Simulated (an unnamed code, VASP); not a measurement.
Eu: VASP beside the unnamed code

```
CELL_PARAMETERS angstrom
-2.30300 2.30300 2.30300
2.30300 -2.30300 2.30300
2.30300 2.30300 -2.30300
ATOMIC_POSITIONS crystal
Eu 0.00000 0.00000 0.00000
```

Alike in both runs: task single point; functional PBEsol; k mesh 8 × 8 × 8; occupations fermi-dirac, width 0.05 eV; collinear spin.

```csv
,VASP,unnamed code
version,VASP 6.6.1,unnamed code
potentials or method,"VASP PAW PBE potentials, release 64 (Eu)",unnamed-code PAW
plane-wave cutoff (eV),520,420
valence electrons in the cell,17,17
```

VASP gave:

- gap on the k mesh at the Fermi level (eV): none
- pressure (GPa): -2.9
- net moment per atom (μB): 7.37
- size of the moment on the site where the two differ most (μB): 6.71

Q: Which values does the unnamed code return?

A: gap on the k mesh at the Fermi level (eV): none; pressure (GPa): -2.6; net moment per atom (μB): 7.37; size of the moment on the site where the two differ most (μB): 7.10.

VASP's potentials were made for PBE, not for PBEsol. Site moments also hang on the region over which each program counts them. A gap of «none» marks a metal or a gap that the smearing closes.

Neither program's run includes spin-orbit coupling.

Time and hardware:

- unnamed code: 2.7 s of wall time on 2 threads of an Arm Neoverse V1, started by `dft run input.yaml --threads 2 --pin off --max-ram 5632MiB --backend cpu --events-out ev --progress --plain --runs-dir out`.

Each run was timed once on a shared host, so it is rough. A time includes anything else that the run computed. The unnamed code was a development build. These times show the scale of the cost.
